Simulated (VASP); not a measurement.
# NaTiO2 (R-3m) in VASP: further runs, part 2 of 2

VASP 6.6.1. Earlier steps stand in the parts before.

**3. Single point, LDA (8.49 Å³/atom)**

This run uses another cell than the first one, of 8.49 Å³/atom.

Contents of INCAR:

```
SYSTEM = NaTiO2
ALGO = Normal
EDIFF = 1E-6
ENCUT = 520
ISIF = 2
ISMEAR = -1
LASPH = .True.
LCHARG = .True.
LELF = .True.
LREAL = .False.
LVHAR = .True.
LWAVE = .False.
NBANDS = 24
NELM = 60
PREC = Accurate
SIGMA = 0.03
```

Contents of KPOINTS:

```
k-points
0
Gamma
  10 10 10
  0 0 0
```

Contents of POSCAR:

```
NaTiO2
1.0
    1.3985956102      0.8074795521      5.0120298515
   -1.3985956102      0.8074795521      5.0120298515
    0.0000000000     -1.6149591041      5.0120298515
Na Ti O
1 1 2
Direct
    0.0000000000      0.0000000000      0.0000000000
    0.5000000000      0.5000000000      0.5000000000
    0.7638036100      0.7638036100      0.7638036100
    0.2361963900      0.2361963900      0.2361963900
```

Potentials or basis: VASP PAW LDA potentials, release 64 (Na_pv, Ti_sv, O).

The run is started by

```
cat potpaw_LDA.64/Na_pv/POTCAR potpaw_LDA.64/Ti_sv/POTCAR potpaw_LDA.64/O/POTCAR > POTCAR
mpirun -np 1 vasp_std > vasp.out
```

Wall time 2.5 min (1 thread of Intel Xeon 6975P-C (Granite Rapids), shared host); peak memory 0.26 GiB.

Results (log left out):

```
Free energy            : -31.0857 eV
Pressure               : 45.6 GPa
Largest force          : 2.644 eV/Å
Band gap on the k mesh : zero (an odd number of electrons rules out a gap without spin polarisation)
```

Forces on the atoms (eV/Å):
```
Na   0.000  0.000  0.000
Ti   0.000  0.000  0.000
O    0.000  0.000 -2.644
O    0.000  0.000  2.644
```

Stress tensor (GPa, compression positive):
```
43.66  0.00  0.00
 0.00 43.66  0.00
 0.00  0.00 49.48
```

Levels at points of the mesh, in eV from the Fermi level:
```csv
k point,band 12,band 13,band 14,band 15,band 16,band 17,band 18,band 19,band 20,band 21
"(0.00, 0.00, 0.00)",-7.23,-4.93,-4.29,-4.29,0.20,0.20,1.09,3.40,4.05,4.05
"(0.50, 0.00, 0.00)",-7.06,-6.89,-5.76,-5.17,-0.62,2.03,2.14,4.56,4.63,7.26
"(0.50, 0.50, 0.00)",-6.92,-6.75,-5.40,-5.14,-1.10,2.03,2.17,4.58,4.91,6.09
"(0.50, 0.50, 0.50)",-7.17,-6.51,-4.40,-4.40,0.23,0.23,1.29,4.15,4.15,5.02
```

Caveat: the stress differs along the axes, from 44 to 49 GPa; an odd number of electrons without spin polarisation forces a metal; a magnetic or distorted state may lie lower; semilocal functionals often make such compounds metallic where correlation or magnetic order opens a gap, which also shifts bond lengths.

**4. Single point, LDA (9.02 Å³/atom)**

This run uses another cell than the first one, of 9.02 Å³/atom.

Contents of INCAR:

```
SYSTEM = NaTiO2
PREC = Accurate ; ENCUT = 520
EDIFF = 1E-6 ; ISMEAR = -1
SIGMA = 0.03 ; LREAL = .False.
LASPH = .True. ; NELM = 60
ALGO = Normal ; ISIF = 2
LWAVE = .False. ; LCHARG = .True.
GGA = CA ; LELF = .True.
LVHAR = .True. ; NBANDS = 24
```

Contents of KPOINTS:

```
Automatic mesh
0
Gamma
  10 10 10
  0 0 0
```

Contents of POSCAR:

```
NaTiO2
1.0
    1.4271462270      0.8239632583      5.1143443036
   -1.4271462270      0.8239632583      5.1143443036
    0.0000000000     -1.6479265167      5.1143443036
Na Ti O
1 1 2
Direct
    0.0000000000      0.0000000000      0.0000000000
    0.5000000000      0.5000000000      0.5000000000
    0.7638036100      0.7638036100      0.7638036100
    0.2361963900      0.2361963900      0.2361963900
```

The run is started by

```
cat potpaw_LDA.64/Na_pv/POTCAR potpaw_LDA.64/Ti_sv/POTCAR potpaw_LDA.64/O/POTCAR > POTCAR
mpirun -np 1 vasp_std > vasp.out
```

Run time: 2.3 min. Hardware: 1 thread of Intel Xeon 6975P-C (Granite Rapids), shared host; peak memory 0.26 GiB.

It converged, with:

```
Free energy            : -31.5544 eV
Pressure               : 25.7 GPa
Largest force          : 1.723 eV/Å
Band gap on the k mesh : zero (an odd number of electrons rules out a gap without spin polarisation)
```

Forces on the atoms (eV/Å):
```
Na   0.000  0.000  0.000
Ti   0.000  0.000  0.000
O    0.000  0.000 -1.723
O    0.000  0.000  1.723
```

Stress tensor (GPa, compression positive):
```
23.53  0.00  0.00
 0.00 23.53  0.00
 0.00  0.00 29.90
```

Levels at points of the mesh, in eV from the Fermi level:
| k point | band 13 | band 14 | band 15 | band 16 | band 17 | band 18 | band 19 | band 20 |
| --- | --- | --- | --- | --- | --- | --- | --- | --- |
| (0.00, 0.00, 0.00) | -4.73 | -4.14 | -4.14 | 0.18 | 0.18 | 0.99 | 2.96 | 3.74 |
| (0.50, 0.00, 0.00) | -6.54 | -5.54 | -5.00 | -0.59 | 1.84 | 1.94 | 4.17 | 4.18 |
| (0.50, 0.50, 0.00) | -6.40 | -5.21 | -4.99 | -1.00 | 1.84 | 1.96 | 4.21 | 4.42 |
| (0.50, 0.50, 0.50) | -6.22 | -4.24 | -4.24 | 0.21 | 0.21 | 1.15 | 3.82 | 3.82 |

Caveat: the stress differs along the axes, from 24 to 30 GPa; an odd number of electrons without spin polarisation forces a metal; a magnetic or distorted state may lie lower; semilocal functionals often make such compounds metallic where correlation or magnetic order opens a gap, which also shifts bond lengths.

**5. Single point, LDA (9.55 Å³/atom)**

This run uses another cell than the first one, of 9.55 Å³/atom.

Contents of INCAR:

```
  PREC = Accurate
  ENCUT = 520
  EDIFF = 1E-7
  ISMEAR = -1
  SIGMA = 0.03
  LREAL = F
  LASPH = T
  NELM = 60
  ALGO = Normal
  ISIF = 2
  LWAVE = F
  LCHARG = F
  GGA = CA
  NBANDS = 24
```

Contents of KPOINTS:

```
Automatic mesh
0
Gamma
  10 10 10
```

Contents of POSCAR:

```
NaTiO2
1.0
    1.4545980519      0.8398125768      5.2127211074
   -1.4545980519      0.8398125768      5.2127211074
    0.0000000000     -1.6796251537      5.2127211074
Na Ti O
1 1 2
Direct
    0.0000000000      0.0000000000      0.0000000000
    0.5000000000      0.5000000000      0.5000000000
    0.7638036100      0.7638036100      0.7638036100
    0.2361963900      0.2361963900      0.2361963900
```

The run is started by

```
cat potpaw_LDA.64/Na_pv/POTCAR potpaw_LDA.64/Ti_sv/POTCAR potpaw_LDA.64/O/POTCAR > POTCAR
mpirun -np 1 vasp_std > vasp.out
```

Run time: 4.1 min. Hardware: 1 thread of Intel Xeon 6975P-C (Granite Rapids), shared host; peak memory 0.28 GiB.

The run converged. Its results:

| Property | Result |
| --- | --- |
| Free energy | -31.7929 eV |
| Pressure | 10.7 GPa |
| Largest force | 0.973 eV/Å |
| Band gap on the k mesh | zero (an odd number of electrons rules out a gap without spin polarisation) |

Forces in eV/Å, atoms in the order of the input:
```
Na   0.000  0.000  0.000
Ti   0.000  0.000  0.000
O    0.000  0.000 -0.973
O    0.000  0.000  0.973
```

Stress tensor (GPa, compression positive):
```
 8.45  0.00  0.00
 0.00  8.45  0.00
 0.00  0.00 15.11
```

Levels at points of the mesh, in eV from the Fermi level:
```tsv
k point	band 12	band 13	band 14	band 15	band 16	band 17	band 18	band 19	band 20	band 21
(0.00, 0.00, 0.00)	-6.50	-4.53	-3.99	-3.99	0.17	0.17	0.91	2.58	3.46	3.46
(0.50, 0.00, 0.00)	-6.41	-6.22	-5.32	-4.83	-0.55	1.68	1.76	3.76	3.86	7.07
(0.50, 0.50, 0.00)	-6.23	-6.09	-5.03	-4.83	-0.91	1.68	1.78	3.88	3.99	5.62
(0.50, 0.50, 0.50)	-6.46	-5.95	-4.08	-4.08	0.19	0.19	1.03	3.52	3.52	4.29
```

Caveat: the stress differs along the axes, from 8 to 15 GPa; an odd number of electrons without spin polarisation forces a metal; a magnetic or distorted state may lie lower; semilocal functionals often make such compounds metallic where correlation or magnetic order opens a gap, which also shifts bond lengths.

**6. Single point, LDA (10.08 Å³/atom)**

This run uses another cell than the first one, of 10.08 Å³/atom.

Contents of INCAR:

```
SYSTEM = NaTiO2
  PREC = Accurate
  ENCUT = 520
  EDIFF = 1E-7
  ISMEAR = -1
  SIGMA = 0.03
  LREAL = .FALSE.
  LASPH = .TRUE.
  NELM = 80
  ALGO = Normal
  ISIF = 2
  LWAVE = .FALSE.
  LCHARG = .TRUE.
  GGA = CA
  LELF = .TRUE.
  LVHAR = .TRUE.
  NBANDS = 24
```

Contents of KPOINTS:

```
Automatic mesh
0
G
  10 10 10
  0 0 0
```

Contents of POSCAR:

```
NaTiO2
1.0
    1.4810510677      0.8550852326      5.3075185625
   -1.4810510677      0.8550852326      5.3075185625
    0.0000000000     -1.7101704652      5.3075185625
Na Ti O
1 1 2
Direct
    0.0000000000      0.0000000000      0.0000000000
    0.5000000000      0.5000000000      0.5000000000
    0.7638036100      0.7638036100      0.7638036100
    0.2361963900      0.2361963900      0.2361963900
```

Potentials or basis: VASP PAW LDA potentials, release 64 (Na_pv, Ti_sv, O).

The run is started by

```
cat potpaw_LDA.64/Na_pv/POTCAR potpaw_LDA.64/Ti_sv/POTCAR potpaw_LDA.64/O/POTCAR > POTCAR
mpirun -np 1 vasp_std > vasp.out
```

Run time: 3.7 min. Hardware: 1 thread of Intel Xeon 6975P-C (Granite Rapids), shared host; peak memory 0.27 GiB.

It converged, with:

| Item | Value |
| --- | --- |
| Free energy | -31.8588 eV |
| Pressure | -0.6 GPa |
| Largest force | 0.359 eV/Å |
| Band gap on the k mesh | zero (an odd number of electrons rules out a gap without spin polarisation) |

Forces in eV/Å, atoms in the order of the input:
```
Na   0.000  0.000  0.000
Ti   0.000  0.000  0.000
O    0.000  0.000 -0.359
O    0.000  0.000  0.359
```

Stress tensor (GPa, compression positive):
```
-2.84  0.00  0.00
 0.00 -2.84  0.00
 0.00  0.00  3.92
```

Levels at points of the mesh, in eV from the Fermi level:
```csv
k point,band 14,band 15,band 16,band 17,band 18,band 19
"(0.00, 0.00, 0.00)",-3.85,-3.85,0.15,0.15,0.83,2.25
"(0.50, 0.00, 0.00)",-5.12,-4.67,-0.52,1.53,1.61,3.41
"(0.50, 0.50, 0.00)",-4.84,-4.67,-0.83,1.53,1.63,3.59
"(0.50, 0.50, 0.50)",-3.93,-3.93,0.17,0.17,0.93,3.26
```

Caveat: the stress differs along the axes, from -3 to 4 GPa; an odd number of electrons without spin polarisation forces a metal; a magnetic or distorted state may lie lower; semilocal functionals often make such compounds metallic where correlation or magnetic order opens a gap, which also shifts bond lengths.

**7. The runs side by side**

| cell | gap on the mesh (eV) | pressure (GPa) | largest force (eV/Å) |
| --- | --- | --- | --- |
| a = 5.084 Å, angles 30.8°, 4 atoms | none | 92.9 | 4.58 |
| a = 5.266 Å, angles 30.8°, 4 atoms | none | 45.6 | 2.64 |
| a = 5.373 Å, angles 30.8°, 4 atoms | none | 25.7 | 1.72 |
| a = 5.477 Å, angles 30.8°, 4 atoms | none | 10.7 | 0.97 |
| a = 5.576 Å, angles 30.8°, 4 atoms | none | -0.6 | 0.36 |

Alike in all rows: task single point; level LDA; potentials or basis VASP PAW LDA potentials, release 64 (Na_pv, Ti_sv, O); no spin polarisation; k mesh 10 × 10 × 10; cutoff (eV) 520; smearing fermi-dirac 0.03 eV.

Caveats: an odd number of electrons without spin polarisation forces a metal; a magnetic or distorted state may lie lower; semilocal functionals often make such compounds metallic where correlation or magnetic order opens a gap, which also shifts bond lengths; the cell stands under pressure (at least some runs); the stress differs along the axes, from 44 to 49 GPa (at least some runs); the stress differs along the axes, from 24 to 30 GPa (at least some runs); the stress differs along the axes, from 8 to 15 GPa (at least some runs).

Total energies depend on the potentials used, so only differences within one code and one set of settings carry meaning.
